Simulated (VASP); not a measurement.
# Fe (Fd-3m) in VASP: relaxation of cell and atoms with PBEsol

Aim: the relaxation of cell and atoms of Fe with PBEsol.

Program: VASP 6.6.1. These are calculated values, not measurements. Logs are shortened: lines on timing, memory, paths and dates and some standing lists are left out, and cuts for length are marked.

### Step 1. The cell of the first run

The structure is cubic, space group Fd-3m (No. 227). The conventional cell has a = 5.029 Å, b = 5.029 Å, c = 5.029 Å, α = 90.00°, β = 90.00°, γ = 90.00°. Fe (site symmetry -43m) has 4 Fe at 2.18 Å within 2.9 Å.

This isn't the form of Fe at room conditions, which is bcc.

### Step 2. Relaxation of cell and atoms, PBEsol

INCAR reads:

```
PREC = Accurate
ENCUT = 600
EDIFF = 1E-7
ISMEAR = -1
SIGMA = 0.1
LREAL = False
LASPH = True
NELM = 120
ALGO = Normal
ISIF = 3
LWAVE = False
LCHARG = False
GGA = PS
IBRION = 2
NSW = 80
EDIFFG = -0.01
GGA_COMPAT = False
NELMIN = 4
```

KPOINTS reads:

```
Automatic mesh
0
Gamma
  11 11 11
```

POSCAR reads:

```
Fe
1.0
    0.0000000000      2.5145090540      2.5145090540
    2.5145090540      0.0000000000      2.5145090540
    2.5145090540      2.5145090540      0.0000000000
Fe
2
Direct
    0.1250000000      0.1250000000      0.1250000000
    0.8750000000      0.8750000000      0.8750000000
```

Potentials or basis: VASP PAW PBE potentials, release 64 (Fe_sv).

Run with:

```bash
cat potpaw_PBE.64/Fe_sv/POTCAR > POTCAR
mpirun -np 1 vasp_std > vasp.out
```

OUTCAR:

```text
PREC = Accurate
   ENCUT = 600
   EDIFF = 1E-7
   ISMEAR = -1
   LREAL = False
   LASPH = True
   NELM = 120
   ISIF = 3
   GGA = PS
   IBRION = 2
   NSW = 80
   EDIFFG = -0.01
   NELMIN = 4

 ion  position               nearest neighbor table
   1  0.125  0.125  0.125-   2 2.18   2 2.18   2 2.18   2 2.18
   2  0.875  0.875  0.875-   1 2.18   1 2.18   1 2.18   1 2.18

  LATTYP: Found a face centered cubic cell.
 ALAT       =     5.0290181080

  Lattice vectors:

 A1 = (   0.0000000000,   2.5145090540,   2.5145090540)
 A2 = (   2.5145090540,   0.0000000000,   2.5145090540)
 A3 = (   2.5145090540,   2.5145090540,   0.0000000000)

Analysis of symmetry for initial positions (statically):
=====================================================================
 Subroutine PRICEL returns:
 Original cell was already a primitive cell.

 Routine SETGRP: Setting up the symmetry group for a
 face centered cubic supercell.

 Subroutine GETGRP returns: Found 48 space group operations
 (whereof 12 operations were pure point group operations)
 out of a pool of 48 trial point group operations.

The static configuration has the point symmetry D_3d.
 The point group associated with its full space group is O_h .

Analysis of symmetry for dynamics (positions and initial velocities):
=====================================================================
 Subroutine PRICEL returns:
 Original cell was already a primitive cell.

 Routine SETGRP: Setting up the symmetry group for a
 face centered cubic supercell.

 Subroutine GETGRP returns: Found 48 space group operations
 (whereof 12 operations were pure point group operations)
 out of a pool of 48 trial point group operations.

The dynamic configuration has the point symmetry D_3d.
 The point group associated with its full space group is O_h .

 Subroutine INISYM returns: Found 48 space group operations
 (whereof 12 operations are pure point group operations),
 and found     1 'primitive' translations

----------------------------------------------------------------------------------------

                                     Primitive cell

  volume of cell :      31.7973

  direct lattice vectors                    reciprocal lattice vectors
     0.000000000  2.514509054  2.514509054    -0.198845973  0.198845973  0.198845973
     2.514509054  0.000000000  2.514509054     0.198845973 -0.198845973  0.198845973
     2.514509054  2.514509054  0.000000000     0.198845973  0.198845973 -0.198845973

  length of vectors
     3.556052807  3.556052807  3.556052807     0.344411328  0.344411328  0.344411328

  position of ions in fractional coordinates (direct lattice)
     0.125000000  0.125000000  0.125000000
     0.875000000  0.875000000  0.875000000

  ion indices of the primitive-cell ions
   primitive index   ion index
                 1           1
                 2           2

----------------------------------------------------------------------------------------

 KPOINTS: Automatic mesh

Automatic generation of k-mesh.
 Grid dimensions read from file:
 generate k-points for:   11   11   11

 Generating k-lattice:

  Cartesian coordinates                     Fractional coordinates (reciprocal lattice)
    -0.018076907  0.018076907  0.018076907     0.090909091  0.000000000  0.000000000
     0.018076907 -0.018076907  0.018076907     0.000000000  0.090909091  0.000000000
     0.018076907  0.018076907 -0.018076907     0.000000000  0.000000000  0.090909091

  Length of vectors
     0.031310121  0.031310121  0.031310121

  Shift w.r.t. Gamma in fractional coordinates (k-lattice)
     0.000000000  0.000000000  0.000000000

 Subroutine IBZKPT returns following result:
 ===========================================

 Found     56 irreducible k-points:

 Following reciprocal coordinates:
            Coordinates               Weight
  0.000000  0.000000  0.000000      1.000000
  0.090909  0.000000  0.000000      8.000000
  0.181818  0.000000  0.000000      8.000000
  0.272727  0.000000  0.000000      8.000000
  0.363636  0.000000  0.000000      8.000000
  0.454545  0.000000  0.000000      8.000000
[... 16 lines left out ...]
 -0.272727  0.181818  0.000000     24.000000
 -0.181818  0.181818  0.000000     12.000000
 [... further k-points ...]
   k-points           NKPTS =     56   k-points in BZ     NKDIM =     56   number of bands    NBANDS=     20
   number of dos      NEDOS =    301   number of ions     NIONS =      2
   total plane-waves  NPLWV =  21952
   dimension x,y,z NGX =    28 NGY =   28 NGZ =   28
   dimension x,y,z NGXF=    56 NGYF=   56 NGZF=   56
   ions per type =               2
   NGX,Y,Z   is equivalent  to a cutoff of  13.09, 13.09, 13.09 a.u.
   NGXF,Y,Z  is equivalent  to a cutoff of  26.18, 26.18, 26.18 a.u.
 SYSTEM =  unknown system
   PREC   = accura    normal or accurate (medium, high low for compatibility)
   ISTART =      0    job   : 0-new  1-cont  2-samecut
   ICHARG =      2    charge: 1-file 2-atom 10-const
   ISPIN  =      1    spin polarized calculation?
   LNONCOLLINEAR =      F non collinear calculations
   LSORBIT =      F    spin-orbit coupling
   LASPH  =      T    aspherical Exc in radial PAW
   ENCUT  =  600.0 eV  44.10 Ry    6.64 a.u.   7.10  7.10  7.10*2*pi/ulx,y,z
   NELM   =    120;   NELMIN=  4; NELMDL= -5     # of ELM steps
   EDIFF  = 0.1E-06   stopping-criterion for ELM
   LREAL  =      F    real-space projection
   EDIFFG = -.1E-01   stopping-criterion for IOM
   NSW    =     80    number of steps for IOM
   IBRION =      2    ionic relax: 0-MD 1-quasi-New 2-CG
   NFREE  =      1    steps in history (QN), initial steepest desc. (CG)
   ISIF   =      3    stress and relaxation
   ISYM   =      2    0-nonsym 1-usesym 2-fastsym
   POTIM  = 0.5000    time-step for ionic-motion
   TEBEG  =    0.0;   TEEND  =   0.0 temperature during run
   PSTRESS=    0.0 pullay stress
   NELECT =      32.0000    total number of electrons
   NUPDOWN=      -1.0000    fix difference up-down
   EMIN   =  10.00;   EMAX   =-10.00  energy-range for DOS
   EFERMI =   0.00;   METHOD = LEGACY
   ISMEAR =    -1;   SIGMA  =   0.10  broadening in eV -4-tet -1-fermi 0-gaus
   EFERMI_NEDOS =   21; number of points for ismear=-14 and -15
   IALGO  =     38    algorithm
   IMIX   =      4    mixing-type and parameters
     AMIX     =   0.40;   BMIX     =  1.00
     AMIX_MAG =   1.60;   BMIX_MAG =  1.00
  volume/ion in A,a.u.               =      15.90       107.29
  Fermi-wavevector in a.u.,A,eV,Ry     =   1.640571  3.100229 36.619703  2.691472
  Thomas-Fermi vector in A             =   2.731187
   LORBIT       =      0    0 simple, 1 ext, 2 COOP (PROOUT), +10 PAW based schemes
   GGA     = PS    functional components
   LHFCALC =     F    Hartree Fock is set to
   AEXX    =    0.0000 exact exchange contribution
   IVDW    =     0    specifies the selected vdW correction
   LEPSILON=     F    determine dielectric tensor
   LRPA    =     F    only Hartree local field effects (RPA)
 conjugate gradient relaxation of ions
 non-spin polarized calculation
  energy-cutoff  :      600.00
  volume of cell :       31.80
 maximum number of plane-waves:      1071
   NGX = 15   NGY = 15   NGZ = 15

--------------------------------------- Ionic step        1  -------------------------------------------

 number of electron      32.0000027 magnetization

 Free energy of the ion-electron system (eV)
  ---------------------------------------------------
  ext. energy  EPLUGINS =         0.00000000
  ---------------------------------------------------
  free energy    TOTEN  =       -15.24646871 eV

  energy without entropy =      -15.15223365  energy(sigma->0) =      -15.19935118

------------------------ aborting loop because EDIFF is reached ----------------------------------------

  FORCE on cell =-STRESS in cart. coord.  units (eV):
  Direction    XX          YY          ZZ          XY          YZ          ZX
  --------------------------------------------------------------------------------------
  -------------------------------------------------------------------------------------
  Total       -3.8860019     -3.8860019     -3.8860019      0.0000000      0.0000000      0.0000000
  in kB     -195.8050917   -195.8050917   -195.8050917      0.0000000      0.0000000      0.0000000
  external PRESSURE =    -195.8050917 kB  Pullay stress =       0.0000000 kB
[... 21 lines left out ...]
  energy  without entropy=      -15.1522336530  energy(sigma->0) =      -15.19935118

--------------------------------------- Ionic step        2  -------------------------------------------

 number of electron      31.9999981 magnetization

 E-fermi :  11.3017     XC(G=0): -13.3312

 val. band max:       11.2857260328   @ k =   0.4545   0.2727   0.0909
 cond. band min:      11.3029545106   @ k =   0.2727   0.1818   0.0000
 fundamental gap:      0.0172284779
 Fermi energy:        11.3017189982

 k-point     1 :       0.0000    0.0000    0.0000
  band No.  band energies     occupation
      1     -75.9396      2.00000
      2     -75.1422      2.00000
      3     -42.3209      2.00000
      4     -42.3209      2.00000
      5     -42.3209      2.00000
      6     -41.2992      2.00000
[... 12 lines left out ...]
     19      12.9835      0.00000
[... 599 lines left out ...]
  energy  without entropy=      -15.4654070748  energy(sigma->0) =      -15.50518145

--------------------------------------- Ionic step        4  -------------------------------------------

 number of electron      31.9999986 magnetization

 Free energy of the ion-electron system (eV)
  ---------------------------------------------------
  ext. energy  EPLUGINS =         0.00000000
  ---------------------------------------------------
  free energy    TOTEN  =       -15.54526139 eV

  energy without entropy =      -15.46606125  energy(sigma->0) =      -15.50566132

 E-fermi :   9.0282     XC(G=0): -12.4471

 val. band max:        9.0271735457   @ k =   0.2727   0.1818   0.0000
 cond. band min:       9.0360680870   @ k =   0.4545   0.3636   0.0909
 fundamental gap:      0.0088945413
 Fermi energy:         9.0281854747

 k-point     1 :       0.0000    0.0000    0.0000
  band No.  band energies     occupation
      1     -77.8913      2.00000
      2     -77.4152      2.00000
      3     -44.2311      2.00000
      4     -44.2311      2.00000
      5     -44.2311      2.00000
      6     -43.5444      2.00000
[... 12 lines left out ...]
     19      10.3741      0.00000
[... 559 lines left out ...]
  FREE ENERGIE OF THE ION-ELECTRON SYSTEM (eV)
  ---------------------------------------------------
  free  energy   TOTEN  =       -15.5452613870 eV

  energy  without entropy=      -15.4660612519  energy(sigma->0) =      -15.50566132

 reached required accuracy - stopping structural energy minimisation
```

Wall time 2.4 min (1 thread of AMD EPYC 7R43 (Zen 3), shared host); peak memory 0.14 GiB.

Results:

```
Free energy                           : -15.5453 eV
Relaxed volume                        : 13.77 Å³/atom
Relaxed cell                          : a = 3.390 Å, b = 3.390 Å, c = 3.390 Å, α = 60.00°, β = 60.00°, γ = 60.00°
Space group after relaxing (to 0.1 Å) : Fd-3m (No. 227)
Energy gained by relaxing             : 149.4 meV/atom
Ionic steps                           : 4
Pressure after relaxing               : -0.1 GPa
Band gap on the k mesh                : zero (bands 16 and 17 overlap by 0.71 eV)
```

Step by step:
| step | energy change (eV) | largest force (eV/Å) | pressure (GPa) | volume (Å³) |
| --- | --- | --- | --- | --- |
| 1 | 0.0000 | 0.0000 | -19.58 | 31.80 |
| 2 | 0.1082 | 0.0000 | 38.48 | 23.67 |
| 3 | -0.2985 | 0.0000 | -0.81 | 27.64 |
| 4 | -0.2988 | 0.0000 | -0.11 | 27.54 |

Final structure:
```
Fe
1.0
     0.00000    2.39692    2.39692
     2.39692    0.00000    2.39692
     2.39692    2.39692    0.00000
Fe
2
Direct
  0.12500 0.12500 0.12500
  0.87500 0.87500 0.87500
```

Caveat: the PAW data sets were made with another functional, which shifts forces and pressure a little; the run has no spin polarisation. Spin polarisation is off, so any magnetic state and its effect on volume and gap are missing.
